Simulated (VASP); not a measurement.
# Be24Cl in VASP: further runs

Be24Cl is run at these levels: LDA; tasks: single point.

Everything below comes from runs of VASP 6.6.1. Logs are shortened: lines on timing, memory, paths and dates and some standing lists are left out, and cuts for length are marked.

## 1. The cell of the first run

The cell holds a slab with vacuum, 25 atoms: a = 4.452 Å, b = 7.033 Å, c = 19.800 Å, α = 90.00°, β = 90.00°, γ = 90.00°.

## 2. Single point, LDA

Contents of INCAR:

```
  PREC = Accurate
  ENCUT = 520
  EDIFF = 1E-6
  ISMEAR = 0
  SIGMA = 0.1
  LREAL = Auto
  LASPH = True
  NELM = 80
  ALGO = Normal
  ISIF = 2
  LWAVE = False
  LCHARG = False
  LDIPOL = True
  IDIPOL = 3
  DIPOL = 0.5 0.5 0.321
  NBANDS = 46
```

Contents of KPOINTS:

```
Automatic mesh
0
Gamma
  6 4 1
```

Contents of POSCAR:

```
Be24Cl
1.0
    4.4524297778      0.0000000000      0.0000000000
    0.0000000000      7.0331519559      0.0000000000
    0.0000000000      0.0000000000     19.7998741415
Be Cl
24 1
Direct
    0.0000000000      0.3750000000      0.2020214862
    0.0000000000      0.8750000000      0.2020214862
    0.5000000000      0.3750000000      0.2020214862
    0.5000000000      0.8750000000      0.2020214862
    0.2500000000      0.1250000000      0.2344789088
    0.2500000000      0.6250000000      0.2344789088
    0.7500000000      0.1250000000      0.2344789088
    0.7500000000      0.6250000000      0.2344789088
    0.2500000000      0.3750000000      0.2993937541
    0.2500000000      0.8750000000      0.2993937541
    0.7500000000      0.3750000000      0.2993937541
    0.7500000000      0.8750000000      0.2993937541
    0.0000000000      0.1250000000      0.3261495625
    0.0000000000      0.6250000000      0.3261495625
    0.5000000000      0.1250000000      0.3261495625
    0.5000000000      0.6250000000      0.3261495625
    0.0000000000      0.3750000000      0.3969669015
    0.0000000000      0.8750000000      0.3969669015
    0.5000000000      0.3750000000      0.3969669015
    0.5000000000      0.8750000000      0.3969669015
    0.2500000000      0.1250000000      0.4191882273
    0.2500000000      0.6250000000      0.4191882273
    0.7500000000      0.1250000000      0.4191882273
    0.7500000000      0.6250000000      0.4191882273
    0.2500000000      0.2500000000      0.5099243083
```

Potentials or basis: VASP PAW LDA potentials, release 64 (Be, Cl).

Started as:

```
cat potpaw_LDA.64/Be/POTCAR potpaw_LDA.64/Cl/POTCAR > POTCAR
mpirun -np 1 vasp_std > vasp.out
```

OUTCAR:

```text
PREC = Accurate
   ENCUT = 520
   EDIFF = 1E-6
   ISMEAR = 0
   LREAL = Auto
   LASPH = True
   NELM = 80
   ISIF = 2

 ion  position               nearest neighbor table
   1  0.000  0.375  0.202-   5 2.18   6 2.18   7 2.18   8 2.18   3 2.23   3 2.23  11 2.23   9 2.23

   2  0.000  0.875  0.202-   5 2.18   6 2.18   7 2.18   8 2.18   4 2.23   4 2.23  12 2.23  10 2.23

   3  0.500  0.375  0.202-   5 2.18   6 2.18   7 2.18   8 2.18   1 2.23   1 2.23  11 2.23   9 2.23
[... 39 lines left out ...]
  23  0.750  0.125  0.419-  17 2.13  18 2.13  19 2.13  20 2.13  13 2.15  15 2.15  21 2.23  21 2.23

  24  0.750  0.625  0.419-  17 2.13  18 2.13  19 2.13  20 2.13  14 2.15  16 2.15  22 2.23  22 2.23

  25  0.250  0.250  0.510-  21 2.00

  LATTYP: Found a simple orthorhombic cell.
 ALAT       =     4.4524297778
 B/A-ratio  =     1.5796210849
 C/A-ratio  =     4.4469817896

  Lattice vectors:

 A1 = (   4.4524297778,   0.0000000000,   0.0000000000)
 A2 = (   0.0000000000,   7.0331519559,   0.0000000000)
 A3 = (   0.0000000000,   0.0000000000,  19.7998741415)

Analysis of symmetry for initial positions (statically):
=====================================================================
 Subroutine PRICEL returns:
 Original cell was already a primitive cell.

 Routine SETGRP: Setting up the symmetry group for a
 simple orthorhombic supercell.

 Subroutine GETGRP returns: Found  2 space group operations
 (whereof  1 operations were pure point group operations)
 out of a pool of  8 trial point group operations.

The static configuration has the point symmetry C_1 .
 The point group associated with its full space group is C_1h.

Analysis of symmetry for dynamics (positions and initial velocities):
=====================================================================
 Subroutine PRICEL returns:
 Original cell was already a primitive cell.

 Routine SETGRP: Setting up the symmetry group for a
 simple orthorhombic supercell.

 Subroutine GETGRP returns: Found  2 space group operations
 (whereof  1 operations were pure point group operations)
 out of a pool of  8 trial point group operations.

The dynamic configuration has the point symmetry C_1 .
 The point group associated with its full space group is C_1h.

 Subroutine INISYM returns: Found  2 space group operations
 (whereof  1 operations are pure point group operations),
 and found     1 'primitive' translations

----------------------------------------------------------------------------------------

                                     Primitive cell

  volume of cell :     620.0254

  direct lattice vectors                    reciprocal lattice vectors
     4.452429778  0.000000000  0.000000000     0.224596468  0.000000000  0.000000000
     0.000000000  7.033151956  0.000000000     0.000000000  0.142183761  0.000000000
     0.000000000  0.000000000 19.799874141     0.000000000  0.000000000  0.050505372

  length of vectors
     4.452429778  7.033151956 19.799874141     0.224596468  0.142183761  0.050505372

  position of ions in fractional coordinates (direct lattice)
     0.000000000  0.375000000  0.202021486
     0.000000000  0.875000000  0.202021486
     0.500000000  0.375000000  0.202021486
     0.500000000  0.875000000  0.202021486
     0.250000000  0.125000000  0.234478909
     0.250000000  0.625000000  0.234478909
[... 17 lines left out ...]
     0.750000000  0.625000000  0.419188227
     0.250000000  0.250000000  0.509924308

  ion indices of the primitive-cell ions
   primitive index   ion index
                 1           1
                 2           2
                 3           3
                 4           4
                 5           5
                 6           6
[... 17 lines left out ...]
                24          24
                25          25

----------------------------------------------------------------------------------------

 KPOINTS: Automatic mesh

Automatic generation of k-mesh.
 Grid dimensions read from file:
 generate k-points for:    6    4    1

 Generating k-lattice:

  Cartesian coordinates                     Fractional coordinates (reciprocal lattice)
     0.037432745  0.000000000  0.000000000     0.166666667  0.000000000  0.000000000
     0.000000000  0.035545940  0.000000000     0.000000000  0.250000000  0.000000000
     0.000000000  0.000000000  0.050505372     0.000000000  0.000000000  1.000000000

  Length of vectors
     0.037432745  0.035545940  0.050505372

  Shift w.r.t. Gamma in fractional coordinates (k-lattice)
     0.000000000  0.000000000  0.000000000

 Subroutine IBZKPT returns following result:
 ===========================================

 Found     12 irreducible k-points:

 Following reciprocal coordinates:
            Coordinates               Weight
  0.000000  0.000000  0.000000      1.000000
  0.166667  0.000000  0.000000      2.000000
  0.333333  0.000000  0.000000      2.000000
  0.500000  0.000000  0.000000      1.000000
  0.000000  0.250000  0.000000      2.000000
  0.166667  0.250000  0.000000      4.000000
  0.333333  0.250000  0.000000      4.000000
  0.500000  0.250000  0.000000      2.000000
  0.000000  0.500000  0.000000      1.000000
  0.166667  0.500000  0.000000      2.000000
  0.333333  0.500000  0.000000      2.000000
  0.500000  0.500000  0.000000      1.000000
   k-points           NKPTS =     12   k-points in BZ     NKDIM =     12   number of bands    NBANDS=     46
   number of dos      NEDOS =    301   number of ions     NIONS =     25
   total plane-waves  NPLWV = 291600
   dimension x,y,z NGX =    36 NGY =   54 NGZ =  150
   dimension x,y,z NGXF=    72 NGYF=  108 NGZF=  300
   ions per type =              24   1
   NGX,Y,Z   is equivalent  to a cutoff of  13.44, 12.76, 12.59 a.u.
   NGXF,Y,Z  is equivalent  to a cutoff of  26.88, 25.53, 25.19 a.u.
 SYSTEM =  unknown system
   PREC   = accura    normal or accurate (medium, high low for compatibility)
   ISTART =      0    job   : 0-new  1-cont  2-samecut
   ICHARG =      2    charge: 1-file 2-atom 10-const
   ISPIN  =      1    spin polarized calculation?
   LNONCOLLINEAR =      F non collinear calculations
   LSORBIT =      F    spin-orbit coupling
   LASPH  =      T    aspherical Exc in radial PAW
   ENCUT  =  520.0 eV  38.22 Ry    6.18 a.u.   8.28 13.08 36.81*2*pi/ulx,y,z
   NELM   =     80;   NELMIN=  2; NELMDL= -5     # of ELM steps
   EDIFF  = 0.1E-05   stopping-criterion for ELM
   LREAL  =      T    real-space projection
   EDIFFG = 0.1E-04   stopping-criterion for IOM
   NSW    =      0    number of steps for IOM
   IBRION =     -1    ionic relax: 0-MD 1-quasi-New 2-CG
   NFREE  =      0    steps in history (QN), initial steepest desc. (CG)
   ISIF   =      2    stress and relaxation
   ISYM   =      2    0-nonsym 1-usesym 2-fastsym
   POTIM  = 0.5000    time-step for ionic-motion
   TEBEG  =    0.0;   TEEND  =   0.0 temperature during run
   PSTRESS=    0.0 pullay stress
   NELECT =      55.0000    total number of electrons
   NUPDOWN=      -1.0000    fix difference up-down
   EMIN   =  10.00;   EMAX   =-10.00  energy-range for DOS
   EFERMI =   0.00;   METHOD = LEGACY
   ISMEAR =     0;   SIGMA  =   0.10  broadening in eV -4-tet -1-fermi 0-gaus
   EFERMI_NEDOS =   21; number of points for ismear=-14 and -15
   IALGO  =     38    algorithm
   IMIX   =      4    mixing-type and parameters
     AMIX     =   0.40;   BMIX     =  1.00
     AMIX_MAG =   1.60;   BMIX_MAG =  1.00
  volume/ion in A,a.u.               =      24.80       167.37
  Fermi-wavevector in a.u.,A,eV,Ry     =   0.730117  1.379721  7.252872  0.533071
  Thomas-Fermi vector in A             =   1.822008
   LORBIT       =      0    0 simple, 1 ext, 2 COOP (PROOUT), +10 PAW based schemes
   GGA     = CA    functional components
   LHFCALC =     F    Hartree Fock is set to
   AEXX    =    0.0000 exact exchange contribution
   IVDW    =     0    specifies the selected vdW correction
   LEPSILON=     F    determine dielectric tensor
   LRPA    =     F    only Hartree local field effects (RPA)
 non-spin polarized calculation
 Gauss-broadening in eV      SIGMA  =   0.10
  energy-cutoff  :      520.00
  volume of cell :      620.03
 maximum number of plane-waves:     16734
 NGX is ok and might be reduce to    36

 dipolmoment           0.000000      0.000000     -0.108415 electrons x Angstroem

 number of electron      54.9999999 magnetization

 dipolmoment           0.000000      0.000000      0.149792 electrons x Angstroem

 Free energy of the ion-electron system (eV)
  ---------------------------------------------------
  ext. energy  EPLUGINS =         0.00000000
  ---------------------------------------------------
  free energy    TOTEN  =       -96.37761797 eV

  energy without entropy =      -96.35404392  energy(sigma->0) =      -96.36583094

 E-fermi :  -1.2120     XC(G=0):  -4.4712

 val. band max:       -1.2653976914   @ k =   0.0000   0.2500   0.0000
 cond. band min:      -1.2101435035   @ k =   0.0000   0.2500   0.0000
 fundamental gap:      0.0552541879
 Fermi energy:        -1.2120407953

 k-point     1 :       0.0000    0.0000    0.0000
  band No.  band energies     occupation
      1     -16.7095      2.00000
      2     -11.5969      2.00000
      3      -9.5394      2.00000
      4      -9.4785      2.00000
      5      -9.4389      2.00000
      6      -7.5202      2.00000
[... 493 lines left out ...]
     38       3.3690      0.00000
     39       3.4327      0.00000
 [bands above 39 left out]

------------------------ aborting loop because EDIFF is reached ----------------------------------------

 vacuum level on the upper side and lower side of the slab       (xc-potential included)         0.392        -0.427

  FORCE on cell =-STRESS in cart. coord.  units (eV):
  Direction    XX          YY          ZZ          XY          YZ          ZX
  --------------------------------------------------------------------------------------
  -------------------------------------------------------------------------------------
  Total        2.4989350     -4.0678745     -0.9025460      0.0000000     -1.1898420      0.0000000
  in kB        6.4573753    -10.5115949     -2.3322249      0.0000000     -3.0746123      0.0000000
  external PRESSURE =      -2.1288149 kB  Pullay stress =       0.0000000 kB

 VOLUME and BASIS-vectors are now :
 -----------------------------------------------------------------------------
  energy-cutoff  :      520.00
  volume of cell :      620.03
      direct lattice vectors                 reciprocal lattice vectors
     4.452429778  0.000000000  0.000000000     0.224596468  0.000000000  0.000000000
     0.000000000  7.033151956  0.000000000     0.000000000  0.142183761  0.000000000
     0.000000000  0.000000000 19.799874141     0.000000000  0.000000000  0.050505372

 POSITION                                       TOTAL-FORCE (eV/Angst)
 -----------------------------------------------------------------------------------
      0.00000      2.63743      4.00000         0.035526     -0.002136      0.562684
      0.00000      6.15401      4.00000        -0.082594     -0.072391      0.547039
      2.22621      2.63743      4.00000        -0.035526     -0.002136      0.562684
      2.22621      6.15401      4.00000         0.082594     -0.072391      0.547039
      1.11311      0.87914      4.64265         0.000000      0.062751     -0.626616
      1.11311      4.39572      4.64265         0.000000     -0.093987     -0.616323
[... 17 lines left out ...]
      3.33932      4.39572      8.29987         0.000000     -0.104619     -0.007341
      1.11311      1.75829     10.09644         0.000000     -0.381725      0.015479
 -----------------------------------------------------------------------------------
    total drift:                                0.000000      0.004035     -0.002821

  FREE ENERGIE OF THE ION-ELECTRON SYSTEM (eV)
  ---------------------------------------------------
  free  energy   TOTEN  =       -96.3776179682 eV

  energy  without entropy=      -96.3540439183  energy(sigma->0) =      -96.36583094

 vacuum level on the upper side and lower side of the slab         4.168         3.326
```

It took 7.4 min on 1 thread of Intel Xeon 6975P-C (Granite Rapids), shared host; peak memory 0.57 GiB.

Results:

| Item | Value |
| --- | --- |
| Free energy | -96.3776 eV |
| Largest force | 0.837 eV/Å |
| Band gap on the k mesh | zero (an odd number of electrons rules out a gap without spin polarisation) |

Forces in eV/Å, atoms in the order of the input:
```
Be   0.036 -0.002  0.563
Be  -0.083 -0.072  0.547
Be  -0.036 -0.002  0.563
Be   0.083 -0.072  0.547
Be   0.000  0.063 -0.627
Be   0.000 -0.094 -0.616
Be   0.000  0.056 -0.612
Be   0.000  0.155 -0.823
Be   0.000 -0.008  0.206
Be   0.000 -0.108  0.026
Be   0.000  0.133 -0.168
Be   0.000 -0.033  0.073
Be   0.086  0.040  0.330
Be  -0.123  0.061 -0.007
Be  -0.086  0.040  0.330
Be   0.123  0.061 -0.007
Be  -0.423  0.323 -0.180
Be  -0.046 -0.153 -0.218
Be   0.423  0.323 -0.180
Be   0.046 -0.153 -0.218
Be   0.000 -0.279  0.659
Be   0.000  0.341 -0.045
Be   0.000 -0.132 -0.150
Be   0.000 -0.105 -0.007
Cl   0.000 -0.382  0.015
```

## 3. Single point, LDA

Contents of INCAR:

```
PREC = Accurate
ENCUT = 520
EDIFF = 1E-6
ISMEAR = 0
SIGMA = 0.1
LREAL = Auto
LASPH = True
NELM = 60
ALGO = Normal
ISIF = 2
LWAVE = False
LCHARG = True
LDIPOL = True
IDIPOL = 3
DIPOL = 0.5 0.5 0.321
LELF = True
LVHAR = True
LVACPOTAV = True
NBANDS = 46
```

KPOINTS is that of step 2.

Changes to POSCAR since step 2:

```diff
@@ -32,2 +32,2 @@
     0.7500000000      0.6250000000      0.4191882273
-    0.2500000000      0.2500000000      0.5099243083
+    0.4166666667      0.1250000000      0.5108345164
```

Potentials or basis: VASP PAW LDA potentials, release 64 (Be, Cl).

Started as:

```
cat potpaw_LDA.64/Be/POTCAR potpaw_LDA.64/Cl/POTCAR > POTCAR
mpirun -np 1 vasp_std > vasp.out
```

Run time: 8.1 min. Hardware: 1 thread of Intel Xeon 6975P-C (Granite Rapids), shared host; peak memory 0.58 GiB.

The run converged. Its results:

| Quantity | Value |
| --- | --- |
| Free energy | -96.8246 eV |
| Largest force | 0.879 eV/Å |
| Band gap on the k mesh | zero (an odd number of electrons rules out a gap without spin polarisation) |

Forces on the atoms (eV/Å):
```
Be   0.003 -0.045  0.555
Be   0.003  0.045  0.555
Be   0.000  0.143  0.605
Be   0.000 -0.143  0.605
Be  -0.039  0.000 -0.590
Be   0.024  0.000 -0.785
Be   0.041  0.000 -0.581
Be  -0.029  0.000 -0.810
Be  -0.056  0.080  0.054
Be  -0.056 -0.080  0.054
Be   0.049  0.101 -0.021
Be   0.049 -0.101 -0.021
Be   0.073  0.000  0.213
Be  -0.052  0.000  0.054
Be  -0.003  0.000  0.399
Be   0.034  0.000 -0.156
Be  -0.118  0.331 -0.342
Be  -0.118 -0.331 -0.342
Be   0.049  0.504 -0.369
Be   0.049 -0.504 -0.369
Be  -0.062  0.000  0.480
Be   0.000  0.000 -0.008
Be  -0.476  0.000  0.739
Be   0.009  0.000  0.081
Cl   0.626  0.000  0.003
```

Levels at points of the mesh, in eV from the Fermi level:
| k point | band 25 | band 26 | band 27 | band 28 | band 29 | band 30 |
| --- | --- | --- | --- | --- | --- | --- |
| (0.00, 0.00, 0.00) | -1.71 | -0.90 | -0.04 | 0.05 | 0.34 | 0.83 |
| (0.50, 0.00, 0.00) | -0.68 | -0.31 | 0.80 | 0.84 | 1.41 | 1.53 |
| (0.00, 0.50, 0.00) | -1.08 | -0.99 | -0.89 | -0.74 | 0.24 | 0.48 |
| (0.50, 0.50, 0.00) | -0.47 | -0.12 | -0.03 | 0.12 | 0.53 | 0.62 |

The gap in the log of VASP goes by the Fermi energy; the results here count the filled bands.